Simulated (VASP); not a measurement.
**GaP2: single point with PBE**

The system is GaP2.

```
Ga P
1.0
     6.02310    0.00000    0.00000
     0.00000    6.02310    0.00000
     0.00000    0.00000    6.02310
Ga P
4 8
Direct
  0.00000 0.00000 0.00000
  0.50000 0.00000 0.50000
  0.00000 0.50000 0.50000
  0.50000 0.50000 0.00000
  0.10120 0.60120 0.89880
  0.89880 0.39880 0.10120
  0.89880 0.10120 0.60120
  0.10120 0.89880 0.39880
  0.60120 0.89880 0.10120
  0.39880 0.10120 0.89880
  0.60120 0.60120 0.60120
  0.39880 0.39880 0.39880
```

```yaml
Program: VASP 6.6.1
Task: single point
Functional: PBE
Potentials_or_basis: VASP PAW PBE potentials, release 64 (Ga_d, P)
Cutoff: 520 eV
k_mesh: 6 × 6 × 6
Occupations: gaussian, width 0.1 eV
Spin: no spin polarisation
Dipole_correction: no
Further_INCAR_settings: ALGO = Normal; EDIFF = 1e-06; NBANDS = 58
```

```yaml
Pressure: -0.1 GPa
Largest_force: 0.045 eV/Å
Band_gap_on_the_k_mesh: zero (bands 46 and 47 overlap by 1.86 eV)
```

Forces on the atoms (eV/Å):
```
Ga   0.000  0.000  0.000
Ga   0.000  0.000  0.000
Ga   0.000  0.000  0.000
Ga   0.000  0.000  0.000
P   -0.026 -0.026  0.026
P    0.026  0.026 -0.026
P    0.026 -0.026 -0.026
P   -0.026  0.026  0.026
P   -0.026  0.026 -0.026
P    0.026 -0.026  0.026
P   -0.026 -0.026 -0.026
P    0.026  0.026  0.026
```

Levels at points of the mesh, in eV from the Fermi level:
```tsv
k point	band 42	band 43	band 44	band 45	band 46	band 47	band 48	band 49	band 50	band 51
(0.00, 0.00, 0.00)	-2.17	-2.17	0.46	0.46	0.46	1.53	1.53	2.41	3.03	4.19
(0.50, 0.00, 0.00)	-1.14	-1.11	-1.11	-0.83	-0.83	1.38	1.38	2.80	2.80	3.21
(0.50, 0.50, 0.00)	-0.93	-0.93	-0.93	-0.47	-0.47	-0.47	-0.47	2.26	2.26	2.26
(0.50, 0.50, 0.50)	-1.52	-1.52	-1.52	-1.33	-1.33	-1.33	-1.33	1.02	1.02	1.02
```

It took 4.9 min on 1 thread of Intel(R) Xeon(R) Platinum 8259CL CPU @ 2.50GHz (Skylake/Cascade Lake), with other jobs on the host, peak memory 0.42 GiB.
